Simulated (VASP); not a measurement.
A run of VASP 6.6.1:

INCAR

```
PREC = Accurate
ENCUT = 520
EDIFF = 1E-6
ISMEAR = 0
SIGMA = 0.1
LREAL = False
LASPH = True
NELM = 150
ALGO = Normal
ISIF = 2
LWAVE = False
LCHARG = False
ISPIN = 2
MAGMOM = 1 1 1 0 0
LORBIT = 11
LMAXMIX = 4
GGA = PE
NBANDS = 34
```

The input KPOINTS:

```
regular mesh
0
Gamma
  6 6 6
```

The input POSCAR:

```
Cu3O2
1.0
    1.5571070119      0.8989961525      7.2179808514
   -1.5571070119      0.8989961525      7.2179808514
    0.0000000000     -1.7979923049      7.2179808514
Cu O
3 2
Direct
    0.0000000000      0.0000000000      0.0000000000
    0.2095000000      0.2095000000      0.2095000000
    0.7905000000      0.7905000000      0.7905000000
    0.4000000000      0.4000000000      0.4000000000
    0.6000000000      0.6000000000      0.6000000000
```

Potentials or basis: VASP PAW PBE potentials, release 64 (Cu, O).

Launch:

```console
$ cat potpaw_PBE.64/Cu/POTCAR potpaw_PBE.64/O/POTCAR > POTCAR
$ mpirun -np 1 vasp_std > vasp.out
```

Hardware: 1 thread of Intel(R) Xeon(R) 6975P-C (Granite Rapids), with other jobs on the host.

How long does it take, and how much memory?

Wall time 8.3 min on 1 thread of Intel(R) Xeon(R) 6975P-C (Granite Rapids) (shared host), peak memory 0.59 GiB. Counts: scf iterations 21, k points 32.
